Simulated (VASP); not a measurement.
LiF:

```
Li F
1.0
     1.50225   -2.58390   -0.04038
    -4.50799   -2.58462   -0.12335
    -0.10285   -0.17498   -7.23549
Li F
6 6
Cartesian
  -3.8538 -3.9458 -4.9875
  -2.3412 -1.3049 -4.9232
  -2.9843 -2.5877 -0.0814
  0.0164 -2.6460 -0.0701
  -2.2294 -3.9519 -2.5678
  -0.8116 -1.3524 -2.3830
  -2.3122 -4.0262 -6.1881
  -0.8691 -1.4704 -6.0380
  -3.8253 -3.8565 -1.4214
  -2.1987 -1.3710 -1.2507
  -3.0869 -2.7149 -3.6716
  -0.0628 -2.6591 -3.6598
```

* Program: VASP 6.6.1
* Task: relaxation of cell and atoms
* Functional: PBE
* Potentials or basis: VASP PAW PBE potentials, release 64 (Li_sv, F)
* Cutoff: 600 eV
* k mesh: 4 × 4 × 2
* Occupations: gaussian, width 0.1 eV
* Spin: no spin polarisation

At the start: pressure 0.0 GPa; volume 9.36 Å³/atom.

Task: How do energy, volume and symmetry change on relaxing?

Result: Over 47 steps the energy falls by 79.0 meV/atom and the volume is 8.30 Å³/atom (-11.3 %); space group P1 (No. 1, to 0.1 Å) before, Fm-3m (No. 225, to 0.1 Å).

Step by step:
| step | energy change (eV) | largest force (eV/Å) | pressure (GPa) | volume (Å³) |
| --- | --- | --- | --- | --- |
| 1 | 0.0000 | 0.7581 | 0.05 | 112.29 |
| 3 | -0.1455 | 0.3331 | -0.55 | 112.36 |
| 5 | -0.1747 | 0.1556 | -0.02 | 111.00 |
| 7 | -0.1826 | 0.0979 | 0.26 | 110.40 |
| 9 | -0.1872 | 0.0628 | -0.07 | 111.03 |
| 11 | -0.1898 | 0.0539 | 0.00 | 110.93 |
| 13 | -0.1950 | 0.0906 | 0.02 | 110.80 |
| 15 | -0.1963 | 0.1560 | 0.01 | 110.71 |
| 17 | -0.1983 | 0.1642 | -0.01 | 110.68 |
| 19 | -0.2086 | 0.2007 | -0.12 | 110.54 |
| 21 | -0.2635 | 0.3717 | -1.05 | 109.97 |
| 23 | -0.3190 | 0.5582 | -2.71 | 109.14 |
| 25 | -0.3263 | 0.5743 | -2.88 | 108.88 |
| 27 | -0.3277 | 0.5821 | -2.95 | 108.73 |
| 29 | -0.3472 | 0.5711 | -2.87 | 108.44 |
| 31 | -0.4285 | 0.5295 | -2.49 | 107.12 |
| 33 | -0.5711 | 0.7610 | 0.29 | 101.95 |
| 35 | -0.6113 | 0.5825 | -0.41 | 102.73 |
| 37 | -0.8017 | 0.3729 | -0.44 | 101.67 |
| 39 | -0.8597 | 0.2621 | -0.24 | 100.83 |
| 41 | -0.9334 | 0.1218 | 0.11 | 99.60 |
| 43 | -0.9424 | 0.0624 | -0.04 | 99.74 |
| 45 | -0.9469 | 0.0380 | 0.00 | 99.65 |
| 47 | -0.9477 | 0.0179 | 0.01 | 99.62 |

Final structure:
```cif
data_structure
_symmetry_space_group_name_H-M 'P 1'
_symmetry_Int_Tables_number 1
_cell_length_a 2.8638
_cell_length_b 4.9590
_cell_length_c 7.0147
_cell_angle_alpha 89.984
_cell_angle_beta 89.914
_cell_angle_gamma 90.037
_cell_volume 99.62
loop_
_atom_site_label
_atom_site_type_symbol
_atom_site_fract_x
_atom_site_fract_y
_atom_site_fract_z
_atom_site_occupancy
Li1 Li 0.33277 0.00027 0.66663 1
Li2 Li 0.83006 0.50043 0.66666 1
Li3 Li 0.33543 0.66692 0.99966 1
Li4 Li 0.83591 0.16743 0.00013 1
Li5 Li 0.83353 0.83256 0.33302 1
Li6 Li 0.33286 0.33244 0.33338 1
F1 F 0.83391 0.83409 0.83330 1
F2 F 0.33411 0.33427 0.83370 1
F3 F 0.33370 0.99985 0.16670 1
F4 F 0.83352 0.50005 0.16655 1
F5 F 0.33217 0.66597 0.50010 1
F6 F 0.83203 0.16571 0.50016 1
```

Caveat: the k points lie up to 0.55 Å⁻¹ apart in the final cell; the cutoff is under 1.25 times the usual one of these potentials, so pressure, stress and relaxed cells hold a basis-set (Pulay) error.

Run time: the PBE cell relaxation behind this (12 atoms in its input) needed 41 min of wall time on one MPI rank of Intel Xeon Platinum 8488C (Sapphire Rapids). Launch command: `mpirun -np 1 vasp_std > vasp.out`. The host was shared, so the time is rough.
